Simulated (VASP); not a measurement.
# C in VASP: relaxation of the atoms with PBE+D3(BJ)

Aim: the relaxation of the atoms of C with PBE+D3(BJ).

Program: VASP 6.6.1. These are calculated values, not measurements. Logs are shortened: lines on timing, memory, paths and dates and some standing lists are left out, and cuts for length are marked.

### Step 1. The cell of the first run

The cell holds a slab with vacuum, 4 atoms: a = 2.466 Å, b = 2.466 Å, c = 17.500 Å, α = 90.00°, β = 90.00°, γ = 120.00°.

### Step 2. Relaxation of the atoms, PBE+D3(BJ) (layers slid over each other)

File INCAR:

```
  ALGO = Normal
  DIPOL = 0.5 0.5 0.359
  EDIFF = 1E-7
  EDIFFG = -0.003
  ENCUT = 520
  GGA = PE
  IBRION = 2
  IDIPOL = 3
  ISIF = 2
  ISMEAR = 0
  IVDW = 12
  LASPH = T
  LCHARG = F
  LDIPOL = T
  LREAL = F
  LWAVE = F
  NELM = 100
  NSW = 40
  PREC = Accurate
  SIGMA = 0.1
```

File KPOINTS:

```
k-points
0
Gamma
  15 15 1
```

File POSCAR:

```
C
1.0
    2.4656524409      0.0000000000      0.0000000000
   -1.2328262205      2.1353176507      0.0000000000
    0.0000000000      0.0000000000     17.5000663885
C
4
Selective dynamics
Direct
    0.6666666667      0.3333333333      0.2571429531  F F T
    0.3333333333      0.6666666667      0.2571428300  F F F
    0.6666666667      0.6666666667      0.4611442811  F F T
    0.3333333333      1.0000000000      0.4611443433  F F T
```

Potentials or basis: VASP PAW PBE potentials, release 64 (C).

Started as:

```console
cat potpaw_PBE.64/C/POTCAR > POTCAR
mpirun -np 1 vasp_std > vasp.out
```

OUTCAR:

```text
EDIFF = 1E-7
   EDIFFG = -0.003
   ENCUT = 520
   GGA = PE
   IBRION = 2
   ISIF = 2
   ISMEAR = 0
   IVDW = 12
   LASPH = T
   LREAL = F
   NELM = 100
   NSW = 40
   PREC = Accurate
 IVDW          = 12

 ion  position               nearest neighbor table
   1  0.667  0.333  0.257-   2 1.42   2 1.42   2 1.42
   2  0.333  0.667  0.257-   1 1.42   1 1.42   1 1.42
   3  0.667  0.667  0.461-   4 1.42   4 1.42   4 1.42
   4  0.333  0.000  0.461-   3 1.42   3 1.42   3 1.42

  LATTYP: Found a hexagonal cell.
 ALAT       =     2.4656524409
 C/A-ratio  =     7.0975398228

  Lattice vectors:

 A1 = (   2.4656524409,   0.0000000000,   0.0000000000)
 A2 = (  -1.2328262205,   2.1353176507,   0.0000000000)
 A3 = (   0.0000000000,   0.0000000000,  17.5000663885)

Analysis of symmetry for initial positions (statically):
=====================================================================
 Subroutine PRICEL returns:
 Original cell was already a primitive cell.

 Routine SETGRP: Setting up the symmetry group for a
 hexagonal supercell.

 Subroutine GETGRP returns: Found  4 space group operations
 (whereof  2 operations were pure point group operations)
 out of a pool of 24 trial point group operations.

The static configuration has the point symmetry C_1h.
 The point group associated with its full space group is C_2h.

Analysis of symmetry for dynamics (positions and initial velocities):
=====================================================================
 Subroutine PRICEL returns:
 Original cell was already a primitive cell.

 Routine SETGRP: Setting up the symmetry group for a
 hexagonal supercell.

 Subroutine GETGRP returns: Found  4 space group operations
 (whereof  2 operations were pure point group operations)
 out of a pool of 24 trial point group operations.

The dynamic configuration has the point symmetry C_1h.
 The point group associated with its full space group is C_2h.

Analysis of constrained symmetry for selective dynamics:
=====================================================================
 Subroutine PRICEL returns:
 Original cell was already a primitive cell.

 Routine SETGRP: Setting up the symmetry group for a
 hexagonal supercell.

 Subroutine GETGRP returns: Found  1 space group operations
 (whereof  1 operations were pure point group operations)
 out of a pool of 24 trial point group operations.

The constrained configuration has the point symmetry C_1 .

 Subroutine INISYM returns: Found  1 space group operations
 (whereof  1 operations are pure point group operations),
 and found     1 'primitive' translations

----------------------------------------------------------------------------------------

                                     Primitive cell

  volume of cell :      92.1370

  direct lattice vectors                    reciprocal lattice vectors
     2.465652441  0.000000000  0.000000000     0.405572166  0.234157199  0.000000000
    -1.232826221  2.135317651  0.000000000     0.000000000  0.468314398  0.000000000
     0.000000000  0.000000000 17.500066388     0.000000000  0.000000000  0.057142640

  length of vectors
     2.465652441  2.465652441 17.500066388     0.468314398  0.468314398  0.057142640

  position of ions in fractional coordinates (direct lattice)
     0.666666667  0.333333333  0.257142953
     0.333333333  0.666666667  0.257142830
     0.666666667  0.666666667  0.461144281
     0.333333333  0.000000000  0.461144343

  ion indices of the primitive-cell ions
   primitive index   ion index
                 1           1
                 2           2
                 3           3
                 4           4

----------------------------------------------------------------------------------------

 KPOINTS: k-points

Automatic generation of k-mesh.
 Grid dimensions read from file:
 generate k-points for:   15   15    1

 Generating k-lattice:

  Cartesian coordinates                     Fractional coordinates (reciprocal lattice)
     0.027038144  0.015610480  0.000000000     0.066666667  0.000000000  0.000000000
     0.000000000  0.031220960  0.000000000     0.000000000  0.066666667  0.000000000
     0.000000000  0.000000000  0.057142640     0.000000000  0.000000000  1.000000000

  Length of vectors
     0.031220960  0.031220960  0.057142640

  Shift w.r.t. Gamma in fractional coordinates (k-lattice)
     0.000000000  0.000000000  0.000000000

 Subroutine IBZKPT returns following result:
 ===========================================

 Found    113 irreducible k-points:

 Following reciprocal coordinates:
            Coordinates               Weight
  0.000000  0.000000  0.000000      1.000000
  0.066667  0.000000  0.000000      2.000000
  0.000000  0.066667  0.000000      2.000000
 -0.066667  0.066667  0.000000      2.000000
  0.133333  0.000000  0.000000      2.000000
  0.000000  0.133333  0.000000      2.000000
[... 16 lines left out ...]
  0.066667  0.066667  0.000000      2.000000
 -0.066667  0.133333  0.000000      2.000000
 [... further k-points ...]
   k-points           NKPTS =    113   k-points in BZ     NKDIM =    113   number of bands    NBANDS=     12
   number of dos      NEDOS =    301   number of ions     NIONS =      4
   total plane-waves  NPLWV =  45360
   dimension x,y,z NGX =    18 NGY =   18 NGZ =  140
   dimension x,y,z NGXF=    36 NGYF=   36 NGZF=  280
   ions per type =               4
   NGX,Y,Z   is equivalent  to a cutoff of  12.14, 12.14, 13.30 a.u.
   NGXF,Y,Z  is equivalent  to a cutoff of  24.27, 24.27, 26.60 a.u.
 SYSTEM =  unknown system
   PREC   = accura    normal or accurate (medium, high low for compatibility)
   ISTART =      0    job   : 0-new  1-cont  2-samecut
   ICHARG =      2    charge: 1-file 2-atom 10-const
   ISPIN  =      1    spin polarized calculation?
   LNONCOLLINEAR =      F non collinear calculations
   LSORBIT =      F    spin-orbit coupling
   LASPH  =      T    aspherical Exc in radial PAW
   ENCUT  =  520.0 eV  38.22 Ry    6.18 a.u.   4.58  4.58 32.54*2*pi/ulx,y,z
   NELM   =    100;   NELMIN=  2; NELMDL= -5     # of ELM steps
   EDIFF  = 0.1E-06   stopping-criterion for ELM
   LREAL  =      F    real-space projection
   EDIFFG = -.3E-02   stopping-criterion for IOM
   NSW    =     40    number of steps for IOM
   IBRION =      2    ionic relax: 0-MD 1-quasi-New 2-CG
   NFREE  =      1    steps in history (QN), initial steepest desc. (CG)
   ISIF   =      2    stress and relaxation
   ISYM   =      2    0-nonsym 1-usesym 2-fastsym
   POTIM  = 0.5000    time-step for ionic-motion
   TEBEG  =    0.0;   TEEND  =   0.0 temperature during run
   PSTRESS=    0.0 pullay stress
   NELECT =      16.0000    total number of electrons
   NUPDOWN=      -1.0000    fix difference up-down
   EMIN   =  10.00;   EMAX   =-10.00  energy-range for DOS
   EFERMI =   0.00;   METHOD = LEGACY
   ISMEAR =     0;   SIGMA  =   0.10  broadening in eV -4-tet -1-fermi 0-gaus
   EFERMI_NEDOS =   21; number of points for ismear=-14 and -15
   IALGO  =     38    algorithm
   IMIX   =      4    mixing-type and parameters
     AMIX     =   0.40;   BMIX     =  1.00
     AMIX_MAG =   1.60;   BMIX_MAG =  1.00
  volume/ion in A,a.u.               =      23.03       155.44
  Fermi-wavevector in a.u.,A,eV,Ry     =   0.913349  1.725980 11.350070  0.834207
  Thomas-Fermi vector in A             =   2.037850
   LORBIT       =      0    0 simple, 1 ext, 2 COOP (PROOUT), +10 PAW based schemes
   GGA     = PE    functional components
   LHFCALC =     F    Hartree Fock is set to
   AEXX    =    0.0000 exact exchange contribution
   IVDW    =    12    specifies the selected vdW correction
   LEPSILON=     F    determine dielectric tensor
   LRPA    =     F    only Hartree local field effects (RPA)
 conjugate gradient relaxation of ions
 non-spin polarized calculation
 Gauss-broadening in eV      SIGMA  =   0.10
  energy-cutoff  :      520.00
  volume of cell :       92.14
 maximum number of plane-waves:      2516
   NGX =  9   NGY =  9   NGZ = 65

--------------------------------------- Ionic step        1  -------------------------------------------

 number of electron      15.9999998 magnetization

 Free energy of the ion-electron system (eV)
  ---------------------------------------------------
  ext. energy  EPLUGINS =         0.00000000
  ---------------------------------------------------
  free energy    TOTEN  =       -36.88641535 eV

  energy without entropy =      -36.88623767  energy(sigma->0) =      -36.88632651

------------------------ aborting loop because EDIFF is reached ----------------------------------------

 Edisp (eV)   -0.45950

 E8    (eV) :    -0.1365

  FORCE on cell =-STRESS in cart. coord.  units (eV):
  Direction    XX          YY          ZZ          XY          YZ          ZX
  --------------------------------------------------------------------------------------
  -------------------------------------------------------------------------------------
  Total       0.12327     0.13482    -0.11974    -0.01002     0.02828    -0.01633
  in kB       2.14356     2.34443    -2.08218    -0.17416     0.49184    -0.28396
  external pressure =        0.80 kB  Pullay stress =        0.00 kB
[... 103 lines left out ...]
  FREE ENERGIE OF THE ION-ELECTRON SYSTEM (eV)
  ---------------------------------------------------
  free  energy   TOTEN  =       -37.3459577679 eV

  energy  without entropy=      -37.3457840528  energy(sigma->0) =      -37.34587091

[... ionic steps 4 to 12 ...]

--------------------------------------- Ionic step       13  -------------------------------------------

 number of electron      15.9999996 magnetization

------------------------ aborting loop because EDIFF is reached ----------------------------------------

 Edisp (eV)   -0.46980

 E8    (eV) :    -0.1400
[... 69 lines left out ...]
  FREE ENERGIE OF THE ION-ELECTRON SYSTEM (eV)
  ---------------------------------------------------
  free  energy   TOTEN  =       -37.3474008968 eV

  energy  without entropy=      -37.3473293798  energy(sigma->0) =      -37.34736514

 dipolmoment           0.000000      0.000000     -0.000003 electrons x Angstroem

--------------------------------------- Ionic step       15  -------------------------------------------

 number of electron      15.9999996 magnetization

 dipolmoment           0.000000      0.000000      0.000001 electrons x Angstroem

 Free energy of the ion-electron system (eV)
  ---------------------------------------------------
  ext. energy  EPLUGINS =         0.00000000
  ---------------------------------------------------
  free energy    TOTEN  =       -36.87770180 eV

  energy without entropy =      -36.87762908  energy(sigma->0) =      -36.87766544

 E-fermi :  -0.8332     XC(G=0):  -4.4579

 val. band max:       -0.9953827684   @ k =   0.3333   0.3333   0.0000
 cond. band min:      -0.6710597140   @ k =   0.3333   0.3333   0.0000
 fundamental gap:      0.3243230544
 Fermi energy:        -0.8331783928

 k-point     1 :       0.0000    0.0000    0.0000
  band No.  band energies     occupation
      1     -20.4072      2.00000
      2     -20.2878      2.00000
      3      -8.8555      2.00000
      4      -8.0167      2.00000
      5      -3.8675      2.00000
      6      -3.8672      2.00000
      7      -3.8608      2.00000
      8      -3.8605      2.00000
      9       2.5544      0.00000
     10       3.0183      0.00000
     11       3.9234      0.00000
     12       5.7116      0.00000
[... 331 lines left out ...]
 k-point    24 :      -0.0667    0.1333    0.0000
  band No.  band energies     occupation
      1     -20.0911      2.00000
      2     -19.9741      2.00000
      3      -8.4753      2.00000
      4      -7.6474      2.00000
      5      -5.0225      2.00000
      6      -5.0030      2.00000
      7      -4.5349      2.00000
      8      -4.5271      2.00000
      9       2.9789      0.00000
     10       3.4460      0.00000
     11       4.3523      0.00000
     12       6.1050      0.00000

 [... further k-points ...]

------------------------ aborting loop because EDIFF is reached ----------------------------------------

 vacuum level on the upper side and lower side of the slab       (xc-potential included)        -0.073        -0.075

 Edisp (eV)   -0.46981

 E8    (eV) :    -0.1400

  FORCE on cell =-STRESS in cart. coord.  units (eV):
  Direction    XX          YY          ZZ          XY          YZ          ZX
  --------------------------------------------------------------------------------------
  -------------------------------------------------------------------------------------
  Total       0.10757     0.12375    -0.02337    -0.01402     0.04254    -0.02456
  in kB       1.87060     2.15188    -0.40643    -0.24383     0.73977    -0.42714
  external pressure =        1.21 kB  Pullay stress =        0.00 kB
[... 19 lines left out ...]
  FREE ENERGIE OF THE ION-ELECTRON SYSTEM (eV)
  ---------------------------------------------------
  free  energy   TOTEN  =       -37.3475144230 eV

  energy  without entropy=      -37.3474417012  energy(sigma->0) =      -37.34747806

 reached required accuracy - stopping structural energy minimisation

 vacuum level on the upper side and lower side of the slab         3.375         3.373
```

Run time: 23 min. Hardware: 1 thread of AMD EPYC (Zen 3), shared host; peak memory 0.24 GiB.

Results:

```
Free energy                : -37.3475 eV
Energy gained by relaxing  : 0.4 meV/atom
Ionic steps                : 15
Dispersion energy per atom : -0.117 eV
```

Step by step:
| step | energy change (eV) | largest force on free atoms (eV/Å) | pressure (GPa) |
| --- | --- | --- | --- |
| 1 | 0.0000 | 0.0133 | 0.08 |
| 2 | 0.0000 | 0.0131 | 0.08 |
| 3 | 0.0000 | 0.0254 | 0.08 |
| 4 | -0.0001 | 0.0250 | 0.08 |
| 5 | -0.0001 | 0.0245 | 0.08 |
| 6 | -0.0002 | 0.0232 | 0.08 |
| 7 | -0.0003 | 0.0204 | 0.08 |
| 8 | -0.0006 | 0.0151 | 0.09 |
| 9 | -0.0011 | 0.0102 | 0.10 |
| 10 | -0.0016 | 0.0151 | 0.11 |
| 11 | -0.0016 | 0.0192 | 0.12 |
| 12 | -0.0005 | 0.1639 | 0.13 |
| 13 | -0.0016 | 0.0041 | 0.12 |
| 14 | -0.0015 | 0.0549 | 0.12 |
| 15 | -0.0016 | 0.0005 | 0.12 |

Final structure:
```yaml
crystal:
  lattice:
    - [2.46565, 0.00000, 0.00000]
    - [-1.23283, 2.13532, 0.00000]
    - [0.00000, 0.00000, 17.50007]
  atoms:
    - { symbol: C, position: [0.66667, 0.33333, 0.25714] }
    - { symbol: C, position: [0.33333, 0.66667, 0.25714] }
    - { symbol: C, position: [0.66667, 0.66667, 0.45464] }
    - { symbol: C, position: [0.33333, 0.00000, 0.45464] }
```

Caveat: the cell differs from its parent crystal (layers slid over each other).
